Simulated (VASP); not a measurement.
# MgZr2N2 in VASP: single point with PBE

Aim: the single point of MgZr2N2 with PBE.

All numbers are computed with VASP 6.6.1; they aren't measurements. Logs are shortened: lines on timing, memory, paths and dates and some standing lists are left out, and cuts for length are marked.

## (1) The cell of the first run

The typed cell holds 5 atoms: a = 4.548 Å, b = 4.548 Å, c = 5.161 Å, α = 90.00°, β = 90.00°, γ = 120.00°.

The cell was generated, and may not be a known phase.

## (2) Single point, PBE

File INCAR:

```
SYSTEM = MgZr2N2
ALGO     = Normal         ! electronic algorithm
EDIFF    = 1E-6           ! SCF threshold, eV
ENCUT    = 600            ! plane-wave cutoff, eV
GGA      = PE             ! functional
GGA_COMPAT= .False.      
ISIF     = 2              ! what is computed and relaxed
ISMEAR   = 0              ! smearing method
LASPH    = .True.         ! aspherical terms in the spheres
LCHARG   = .False.        ! write CHGCAR
LREAL    = .False.        ! projectors in reciprocal space
LWAVE    = .False.        ! write WAVECAR
NBANDS   = 26             ! bands
NELM     = 120            ! most SCF steps
PREC     = Accurate       ! precision mode
SIGMA    = 0.15           ! smearing width, eV
```

File KPOINTS:

```
k-points
0
Gamma
  3 3 3
  0 0 0
```

File POSCAR:

```
MgZr2N2
1.0
    4.5477261150     -0.0000000031      0.0000000000
   -2.2738630548      3.9384463466      0.0000000000
    0.0000000000      0.0000000000      5.1612187030
Mg Zr N
1 2 2
Direct
    0.0000000000      0.0000000000      0.6633322687
    0.3333333333      0.6666666667      0.1632896427
    0.6666666667      0.3333333333      0.1632896427
    0.0000000000      0.0000000000      0.0372034003
    0.0000000000      0.0000000000      0.2893997857
```

Potentials or basis: VASP PAW PBE potentials, release 64 (Mg, Zr_sv, N).

On the command line:

```bash
$ cat potpaw_PBE.64/Mg/POTCAR potpaw_PBE.64/Zr_sv/POTCAR potpaw_PBE.64/N/POTCAR > POTCAR
$ mpirun -np 1 vasp_std > vasp.out
```

OUTCAR:

```text
SYSTEM = MgZr2N2
   EDIFF = 1E-6
   ENCUT = 600
   GGA = PE
   ISIF = 2
   ISMEAR = 0
   LASPH = .True.
   LREAL = .False.
   NELM = 120
   PREC = Accurate

 ion  position               nearest neighbor table
   1  0.000  0.000  0.663-   4 1.93   5 1.93   2 3.68   3 3.68   2 3.68   3 3.68   3 3.68   2 3.68
                             2 3.68   3 3.68   3 3.68   2 3.68   3 3.68   2 3.68
   2  0.333  0.667  0.163-   3 2.63   3 2.63   3 2.63   4 2.71   4 2.71   4 2.71   5 2.71   5 2.71
                             5 2.71   1 3.68   1 3.68   1 3.68   1 3.68   1 3.68   1 3.68
   3  0.667  0.333  0.163-   2 2.63   2 2.63   2 2.63   4 2.71   4 2.71   4 2.71   5 2.71   5 2.71
                             5 2.71   1 3.68   1 3.68   1 3.68   1 3.68   1 3.68   1 3.68
   4  0.000  0.000  0.037-   5 1.30   1 1.93   3 2.71   2 2.71   2 2.71   3 2.71   3 2.71   2 2.71

   5  0.000  0.000  0.289-   4 1.30   1 1.93   3 2.71   2 2.71   2 2.71   3 2.71   3 2.71   2 2.71

  LATTYP: Found a hexagonal cell.
 ALAT       =     4.5477261150
 C/A-ratio  =     1.1349009532

  Lattice vectors:

 A1 = (   4.5477261150,  -0.0000000031,   0.0000000000)
 A2 = (  -2.2738630548,   3.9384463466,   0.0000000000)
 A3 = (   0.0000000000,   0.0000000000,   5.1612187030)

Analysis of symmetry for initial positions (statically):
=====================================================================
 Subroutine PRICEL returns:
 Original cell was already a primitive cell.

 Routine SETGRP: Setting up the symmetry group for a
 hexagonal supercell.

 Subroutine GETGRP returns: Found 12 space group operations
 (whereof 12 operations were pure point group operations)
 out of a pool of 24 trial point group operations.

The static configuration has the point symmetry C_6v.

Analysis of symmetry for dynamics (positions and initial velocities):
=====================================================================
 Subroutine PRICEL returns:
 Original cell was already a primitive cell.

 Routine SETGRP: Setting up the symmetry group for a
 hexagonal supercell.

 Subroutine GETGRP returns: Found 12 space group operations
 (whereof 12 operations were pure point group operations)
 out of a pool of 24 trial point group operations.

The dynamic configuration has the point symmetry C_6v.

 Subroutine INISYM returns: Found 12 space group operations
 (whereof 12 operations are pure point group operations),
 and found     1 'primitive' translations

----------------------------------------------------------------------------------------

[... 75 lines left out ...]
   LSORBIT =      F    spin-orbit coupling
   LASPH  =      T    aspherical Exc in radial PAW
   ENCUT  =  600.0 eV  44.10 Ry    6.64 a.u.   9.08  9.08 10.31*2*pi/ulx,y,z
   NELM   =    120;   NELMIN=  2; NELMDL= -5     # of ELM steps
   EDIFF  = 0.1E-05   stopping-criterion for ELM
   LREAL  =      F    real-space projection
[... 7 lines left out ...]
   TEBEG  =    0.0;   TEEND  =   0.0 temperature during run
   PSTRESS=    0.0 pullay stress
   NELECT =      36.0000    total number of electrons
   NUPDOWN=      -1.0000    fix difference up-down
   EMIN   =  10.00;   EMAX   =-10.00  energy-range for DOS
   EFERMI =   0.00;   METHOD = LEGACY
   ISMEAR =     0;   SIGMA  =   0.15  broadening in eV -4-tet -1-fermi 0-gaus
   EFERMI_NEDOS =   21; number of points for ismear=-14 and -15
   IALGO  =     38    algorithm
   IMIX   =      4    mixing-type and parameters
     AMIX     =   0.40;   BMIX     =  1.00
     AMIX_MAG =   1.60;   BMIX_MAG =  1.00
  volume/ion in A,a.u.               =      18.49       124.77
  Fermi-wavevector in a.u.,A,eV,Ry     =   1.195506  2.259179 19.445924  1.429235
  Thomas-Fermi vector in A             =   2.331470
   LORBIT       =      0    0 simple, 1 ext, 2 COOP (PROOUT), +10 PAW based schemes
   GGA     = PE    functional components
   LHFCALC =     F    Hartree Fock is set to
   AEXX    =    0.0000 exact exchange contribution
   IVDW    =     0    specifies the selected vdW correction
   LEPSILON=     F    determine dielectric tensor
   LRPA    =     F    only Hartree local field effects (RPA)
 non-spin polarized calculation
 Gauss-broadening in eV      SIGMA  =   0.15
  energy-cutoff  :      600.00
  volume of cell :       92.44
 maximum number of plane-waves:      3105
   NGX = 19   NGY = 19   NGZ = 21

 number of electron      36.0000000 magnetization

 Free energy of the ion-electron system (eV)
  ---------------------------------------------------
  ext. energy  EPLUGINS =         0.00000000
  ---------------------------------------------------
  free energy    TOTEN  =       -31.74323987 eV

  energy without entropy =      -31.69648787  energy(sigma->0) =      -31.71986387

 E-fermi :   6.2404     XC(G=0):  -9.8212

 val. band max:        5.7801482908   @ k =   0.3333   0.3333   0.0000
 cond. band min:       6.2722811027   @ k =   0.3333  -0.0000   0.0000
 fundamental gap:      0.4921328119
 Fermi energy:         6.2403641775

 k-point     1 :       0.0000    0.0000    0.0000
  band No.  band energies     occupation
      1     -43.0207      2.00000
      2     -42.4163      2.00000
      3     -21.7254      2.00000
      4     -21.7254      2.00000
      5     -21.1511      2.00000
      6     -20.6271      2.00000
[... 163 lines left out ...]
     25       9.7243      0.00000
     26       9.7243      0.00000

------------------------ aborting loop because EDIFF is reached ----------------------------------------

  FORCE on cell =-STRESS in cart. coord.  units (eV):
  Direction    XX          YY          ZZ          XY          YZ          ZX
  --------------------------------------------------------------------------------------
  -------------------------------------------------------------------------------------
  Total        0.0542716      0.0542716      0.0156986      0.0000000      0.0000000      0.0000000
  in kB        0.9406139      0.9406139      0.2720817      0.0000000      0.0000000      0.0000000
  external PRESSURE =       0.7177698 kB  Pullay stress =       0.0000000 kB

 VOLUME and BASIS-vectors are now :
 -----------------------------------------------------------------------------
  energy-cutoff  :      600.00
  volume of cell :       92.44
      direct lattice vectors                 reciprocal lattice vectors
     4.547726115 -0.000000003  0.000000000     0.219890111  0.126953615  0.000000000
    -2.273863055  3.938446347  0.000000000     0.000000000  0.253907229  0.000000000
     0.000000000  0.000000000  5.161218703     0.000000000  0.000000000  0.193752689

 POSITION                                       TOTAL-FORCE (eV/Angst)
 -----------------------------------------------------------------------------------
      0.00000      0.00000      3.42360        -0.000000      0.000000     -0.003680
      0.00000      2.62563      0.84277         0.000000     -0.000000      0.000267
      2.27386      1.31282      0.84277        -0.000000      0.000000      0.000267
      0.00000      0.00000      0.19201        -0.000000     -0.000000     -0.137343
      0.00000      0.00000      1.49366        -0.000000      0.000000      0.140489
 -----------------------------------------------------------------------------------
    total drift:                                0.000000      0.000000     -0.000235

  FREE ENERGIE OF THE ION-ELECTRON SYSTEM (eV)
  ---------------------------------------------------
  free  energy   TOTEN  =       -31.7432398733 eV

  energy  without entropy=      -31.6964878724  energy(sigma->0) =      -31.71986387
```

stdout:

```text
POSCAR found type information on POSCAR MgZrN
 POSCAR found :  3 types and       5 ions
 scaLAPACK will be used
 LDA part: xc-table for (Slater+PW92), standard interpolation
 POSCAR, INCAR and KPOINTS ok, starting setup
 FFT: planning ... GRIDC
 FFT: planning ... GRID_SOFT
 FFT: planning ... GRID
 WAVECAR not read
 entering main loop
```

It took 19 s on 1 thread of Intel Xeon 8481C, shared host; peak memory 0.23 GiB.

What came out:

- Free energy: -31.7432 eV
- Pressure: 0.1 GPa
- Largest force: 0.140 eV/Å
- Band gap on the k mesh: zero (bands 18 and 19 overlap by 0.77 eV)

Forces on the atoms (eV/Å):
```
Mg   0.000  0.000 -0.004
Zr   0.000  0.000  0.000
Zr   0.000  0.000  0.000
N    0.000  0.000 -0.137
N    0.000  0.000  0.140
```

Levels at points of the mesh, in eV from the Fermi level:
```
           k point  band 17  band 18  band 19  band 20  band 21  band 22
(0.00, 0.00, 0.00)    -0.70    -0.59    -0.59     1.15     1.15     2.38
```

Caveat: the k points lie up to 0.53 Å⁻¹ apart, too coarse for converged energies and pressures of a metal.

The gap in the log of VASP goes by the Fermi energy; the results here count the filled bands.